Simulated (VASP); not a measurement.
# Pt (P2_1/m) in VASP: single point with PBEsol

Aim: the single point of Pt with PBEsol.

Program: VASP 6.6.1. These are calculated values, not measurements. Logs are shortened: lines on timing, memory, paths and dates and some standing lists are left out, and cuts for length are marked.

### 1 The cell of the first run

It takes space group P2_1/m (No. 11, monoclinic). The conventional cell has a = 2.631 Å, b = 4.707 Å, c = 2.727 Å, α = 90.00°, β = 116.52°, γ = 90.00°. Within 3.5 Å of Pt (site symmetry m) lie 12 Pt at 2.63 to 2.86 Å.

### 2 Single point, PBEsol (engineering shear strain xy -0.0800, normal strain along z +0.0000)

The input, INCAR:

```
PREC     = Accurate       # precision mode
ENCUT    = 520            # plane-wave cutoff, eV
EDIFF    = 1E-6           # SCF threshold, eV
ISMEAR   = 0              # smearing method
SIGMA    = 0.15           # smearing width, eV
LREAL    = False          # projectors in reciprocal space
LASPH    = True           # aspherical terms in the spheres
NELM     = 100            # most SCF steps
ALGO     = Fast           # electronic algorithm
ISIF     = 2              # what is computed and relaxed
LWAVE    = False          # write WAVECAR
LCHARG   = True           # write CHGCAR
GGA      = PS             # functional
LELF     = True           # ELF
LVHAR    = True         
NBANDS   = 17             # bands
```

The input, KPOINTS:

```
Automatic mesh
0
Gamma
  18 18 10
```

The input, POSCAR:

```
Pt
1.0
    2.7251897179     -0.1090075887      0.0000000000
   -1.4569982000      2.4145873202      0.0000000000
    0.0000000000      0.0000000000      4.7069219539
Pt
2
Direct
    0.6666666667      0.3333333333      0.7500000000
    0.3333333333      0.6666666667      0.2500000000
```

Potentials or basis: VASP PAW PBE potentials, release 64 (Pt).

Run with:

```sh
$ cat potpaw_PBE.64/Pt/POTCAR > POTCAR
$ mpirun -np 1 vasp_std > vasp.out
```

OUTCAR:

```text
PREC = Accurate
   ENCUT = 520
   EDIFF = 1E-6
   ISMEAR = 0
   LREAL = False
   LASPH = True
   NELM = 100
   ISIF = 2
   GGA = PS

 ion  position               nearest neighbor table
   1  0.667  0.333  0.750-   2 2.80   2 2.80   2 2.83   2 2.83   2 2.86   2 2.86
   2  0.333  0.667  0.250-   1 2.80   1 2.80   1 2.83   1 2.83   1 2.86   1 2.86

  LATTYP: Found a simple monoclinic cell.
 ALAT       =     2.6313509124
 B/A-ratio  =     1.7887853466
 C/A-ratio  =     1.0364900346
 COS(beta)  =    -0.4465495939

  Lattice vectors:

 A1 = (   1.2681915179,   2.3055797315,   0.0000000000)
 A2 = (   0.0000000000,   0.0000000000,  -4.7069219539)
 A3 = (  -2.7251897179,   0.1090075887,   0.0000000000)

Analysis of symmetry for initial positions (statically):
=====================================================================
 Subroutine PRICEL returns:
 Original cell was already a primitive cell.

 Routine SETGRP: Setting up the symmetry group for a
 simple monoclinic supercell.

 Subroutine GETGRP returns: Found  4 space group operations
 (whereof  2 operations were pure point group operations)
 out of a pool of  4 trial point group operations.

The static configuration has the point symmetry S_2 .
 The point group associated with its full space group is C_2h.

Analysis of symmetry for dynamics (positions and initial velocities):
=====================================================================
 Subroutine PRICEL returns:
 Original cell was already a primitive cell.

 Routine SETGRP: Setting up the symmetry group for a
 simple monoclinic supercell.

 Subroutine GETGRP returns: Found  4 space group operations
 (whereof  2 operations were pure point group operations)
 out of a pool of  4 trial point group operations.

The dynamic configuration has the point symmetry S_2 .
 The point group associated with its full space group is C_2h.

 Subroutine INISYM returns: Found  4 space group operations
 (whereof  2 operations are pure point group operations),
 and found     1 'primitive' translations

----------------------------------------------------------------------------------------

                                     Primitive cell

  volume of cell :      30.2250

  direct lattice vectors                    reciprocal lattice vectors
     2.725189718 -0.109007589  0.000000000     0.376022843  0.226897822  0.000000000
    -1.456998200  2.414587320  0.000000000     0.016975714  0.424392846  0.000000000
     0.000000000  0.000000000  4.706921954     0.000000000  0.000000000  0.212453066

  length of vectors
     2.727368998  2.820119799  4.706921954     0.439176274  0.424732224  0.212453066

  position of ions in fractional coordinates (direct lattice)
     0.666666667  0.333333333  0.750000000
     0.333333333  0.666666667  0.250000000

  ion indices of the primitive-cell ions
   primitive index   ion index
                 1           1
                 2           2

----------------------------------------------------------------------------------------

 KPOINTS: Automatic mesh

Automatic generation of k-mesh.
 Grid dimensions read from file:
 generate k-points for:   18   18   10

 Generating k-lattice:

  Cartesian coordinates                     Fractional coordinates (reciprocal lattice)
     0.020890158  0.012605435  0.000000000     0.055555556  0.000000000  0.000000000
     0.000943095  0.023577380  0.000000000     0.000000000  0.055555556  0.000000000
     0.000000000  0.000000000  0.021245307     0.000000000  0.000000000  0.100000000

  Length of vectors
     0.024398682  0.023596235  0.021245307

  Shift w.r.t. Gamma in fractional coordinates (k-lattice)
     0.000000000  0.000000000  0.000000000

 Subroutine IBZKPT returns following result:
 ===========================================

 Found    984 irreducible k-points:

 Following reciprocal coordinates:
            Coordinates               Weight
  0.000000  0.000000  0.000000      1.000000
  0.055556  0.000000  0.000000      2.000000
  0.111111  0.000000  0.000000      2.000000
  0.166667  0.000000  0.000000      2.000000
  0.222222  0.000000  0.000000      2.000000
  0.277778 -0.000000  0.000000      2.000000
[... 16 lines left out ...]
 -0.333333  0.055556  0.000000      2.000000
 -0.277778  0.055556  0.000000      2.000000
 [... further k-points ...]
   k-points           NKPTS =    984   k-points in BZ     NKDIM =    984   number of bands    NBANDS=     17
   number of dos      NEDOS =    301   number of ions     NIONS =      2
   total plane-waves  NPLWV =  17280
   dimension x,y,z NGX =    20 NGY =   24 NGZ =   36
   dimension x,y,z NGXF=    40 NGYF=   48 NGZF=   72
   ions per type =               2
   NGX,Y,Z   is equivalent  to a cutoff of  12.19, 14.15, 12.72 a.u.
   NGXF,Y,Z  is equivalent  to a cutoff of  24.38, 28.30, 25.43 a.u.
 SYSTEM =  unknown system
   PREC   = accura    normal or accurate (medium, high low for compatibility)
   ISTART =      0    job   : 0-new  1-cont  2-samecut
   ICHARG =      2    charge: 1-file 2-atom 10-const
   ISPIN  =      1    spin polarized calculation?
   LNONCOLLINEAR =      F non collinear calculations
   LSORBIT =      F    spin-orbit coupling
   LASPH  =      T    aspherical Exc in radial PAW
   ENCUT  =  520.0 eV  38.22 Ry    6.18 a.u.   5.07  5.24  8.75*2*pi/ulx,y,z
   NELM   =    100;   NELMIN=  2; NELMDL= -5     # of ELM steps
   EDIFF  = 0.1E-05   stopping-criterion for ELM
   LREAL  =      F    real-space projection
   EDIFFG = 0.1E-04   stopping-criterion for IOM
   NSW    =      0    number of steps for IOM
   IBRION =     -1    ionic relax: 0-MD 1-quasi-New 2-CG
   NFREE  =      0    steps in history (QN), initial steepest desc. (CG)
   ISIF   =      2    stress and relaxation
   ISYM   =      2    0-nonsym 1-usesym 2-fastsym
   POTIM  = 0.5000    time-step for ionic-motion
   TEBEG  =    0.0;   TEEND  =   0.0 temperature during run
   PSTRESS=    0.0 pullay stress
   NELECT =      20.0000    total number of electrons
   NUPDOWN=      -1.0000    fix difference up-down
   EMIN   =  10.00;   EMAX   =-10.00  energy-range for DOS
   EFERMI =   0.00;   METHOD = LEGACY
   ISMEAR =     0;   SIGMA  =   0.15  broadening in eV -4-tet -1-fermi 0-gaus
   EFERMI_NEDOS =   21; number of points for ismear=-14 and -15
   IALGO  =     68    algorithm
   IMIX   =      4    mixing-type and parameters
     AMIX     =   0.40;   BMIX     =  1.00
     AMIX_MAG =   1.60;   BMIX_MAG =  1.00
  volume/ion in A,a.u.               =      15.11       101.98
  Fermi-wavevector in a.u.,A,eV,Ry     =   1.426580  2.695846 27.689649  2.035132
  Thomas-Fermi vector in A             =   2.546842
   LORBIT       =      0    0 simple, 1 ext, 2 COOP (PROOUT), +10 PAW based schemes
   GGA     = PS    functional components
   LHFCALC =     F    Hartree Fock is set to
   AEXX    =    0.0000 exact exchange contribution
   IVDW    =     0    specifies the selected vdW correction
   LEPSILON=     F    determine dielectric tensor
   LRPA    =     F    only Hartree local field effects (RPA)
 non-spin polarized calculation
 RMM-DIIS sequential band-by-band and
 Gauss-broadening in eV      SIGMA  =   0.15
  energy-cutoff  :      520.00
  volume of cell :       30.22
 maximum number of plane-waves:       836
   NGX = 11   NGY = 11   NGZ = 17

 number of electron      20.0000000 magnetization

 Free energy of the ion-electron system (eV)
  ---------------------------------------------------
  ext. energy  EPLUGINS =         0.00000000
  ---------------------------------------------------
  free energy    TOTEN  =       -13.74466958 eV

  energy without entropy =      -13.70306839  energy(sigma->0) =      -13.72386898

 E-fermi :  11.0161     XC(G=0): -13.6071

 val. band max:       11.0161077046   @ k =   0.4444   0.1667   0.1000
 cond. band min:      11.0162149836   @ k =  -0.3333   0.1667   0.5000
 fundamental gap:      0.0001072790
 Fermi energy:        11.0161212776

 k-point     1 :       0.0000    0.0000    0.0000
  band No.  band energies     occupation
      1       0.7809      2.00000
      2       3.4970      2.00000
      3       6.6379      2.00000
      4       6.7349      2.00000
      5       7.1368      2.00000
      6       8.1249      2.00000
[... 9 lines left out ...]
     16      28.3087      0.00000
     17      31.6669      0.00000

 k-point     2 :       0.0556    0.0000    0.0000
  band No.  band energies     occupation
      1       0.9084      2.00000
      2       3.6200      2.00000
      3       6.7092      2.00000
      4       6.8089      2.00000
      5       7.2167      2.00000
      6       8.0531      2.00000
[... 9 lines left out ...]
     16      28.5417      0.00000
     17      31.0821      0.00000

 k-point     3 :       0.1111    0.0000    0.0000
  band No.  band energies     occupation
      1       1.2812      2.00000
      2       3.9709      2.00000
      3       6.7999      2.00000
      4       7.0876      2.00000
      5       7.4449      2.00000
      6       7.9226      2.00000
[... 9 lines left out ...]
     16      29.0494      0.00000
     17      29.9159      0.00000

 k-point     4 :       0.1667    0.0000    0.0000
  band No.  band energies     occupation
      1       1.8672      2.00000
      2       4.4779      2.00000
      3       6.7448      2.00000
      4       7.4060      2.00000
      5       7.5399      2.00000
      6       7.6305      2.00000
[... 9 lines left out ...]
     16      28.1750      0.00000
     17      29.0695      0.00000
[... 343 lines left out ...]
      1       4.1877      2.00000
      2       4.7393      2.00000
      3       5.3502      2.00000
      4       7.1748      2.00000
      5       7.4298      2.00000
      6       7.7337      2.00000
[... 9 lines left out ...]
     16      25.4445      0.00000
     17      26.9199      0.00000

 k-point    23 :      -0.3333    0.0556    0.0000
  band No.  band energies     occupation
      1       3.7366      2.00000
      2       4.9949      2.00000
      3       5.7768      2.00000
      4       6.8194      2.00000
      5       7.4276      2.00000
      6       7.6111      2.00000
[... 9 lines left out ...]
     16      26.1990      0.00000
     17      29.3988      0.00000

 k-point    24 :      -0.2778    0.0556    0.0000
  band No.  band energies     occupation
      1       3.0292      2.00000
      2       5.0980      2.00000
      3       6.3301      2.00000
      4       6.5157      2.00000
      5       7.2442      2.00000
      6       7.8326      2.00000
[... 9 lines left out ...]
     16      27.1215      0.00000
     17      29.8687      0.00000

 [... further k-points ...]

------------------------ aborting loop because EDIFF is reached ----------------------------------------

  FORCE on cell =-STRESS in cart. coord.  units (eV):
  Direction    XX          YY          ZZ          XY          YZ          ZX
  --------------------------------------------------------------------------------------
  -------------------------------------------------------------------------------------
  Total        0.2914362      0.9948282     -0.3031759      1.8344549      0.0000000      0.0000000
  in kB       15.4485732     52.7342762    -16.0708784     97.2415629      0.0000000      0.0000000
  external PRESSURE =      17.3706570 kB  Pullay stress =       0.0000000 kB

 VOLUME and BASIS-vectors are now :
 -----------------------------------------------------------------------------
  energy-cutoff  :      520.00
  volume of cell :       30.22
      direct lattice vectors                 reciprocal lattice vectors
     2.725189718 -0.109007589  0.000000000     0.376022843  0.226897822  0.000000000
    -1.456998200  2.414587320  0.000000000     0.016975714  0.424392846  0.000000000
     0.000000000  0.000000000  4.706921954     0.000000000  0.000000000  0.212453066

 POSITION                                       TOTAL-FORCE (eV/Angst)
 -----------------------------------------------------------------------------------
      1.33113      0.73219      3.53019        -0.051186     -0.020389     -0.000000
     -0.06294      1.57339      1.17673         0.051186      0.020389      0.000000
 -----------------------------------------------------------------------------------
    total drift:                                0.000000     -0.000000      0.000000

  FREE ENERGIE OF THE ION-ELECTRON SYSTEM (eV)
  ---------------------------------------------------
  free  energy   TOTEN  =       -13.7446695807 eV

  energy  without entropy=      -13.7030683887  energy(sigma->0) =      -13.72386898
```

Wall time 2.9 min (1 thread of Intel Xeon 6975P-C (Granite Rapids), shared host); peak memory 0.49 GiB.

Results:

| Quantity | Value |
| --- | --- |
| Free energy | -13.7447 eV |
| Pressure | 1.7 GPa |
| Largest force | 0.055 eV/Å |
| Band gap on the k mesh | zero (bands 10 and 11 overlap by 1.53 eV) |

Forces in eV/Å, atoms in the order of the input:
```
Pt  -0.051 -0.020  0.000
Pt   0.051  0.020  0.000
```

Caveat: the cell differs from its parent crystal (engineering shear strain xy -0.0800, normal strain along z +0.0000); the stress differs along the axes, from -2 to 5 GPa; the PAW data sets were made with another functional, which shifts forces and pressure a little; spin-orbit coupling is left out, which moves the levels of the heavy elements.
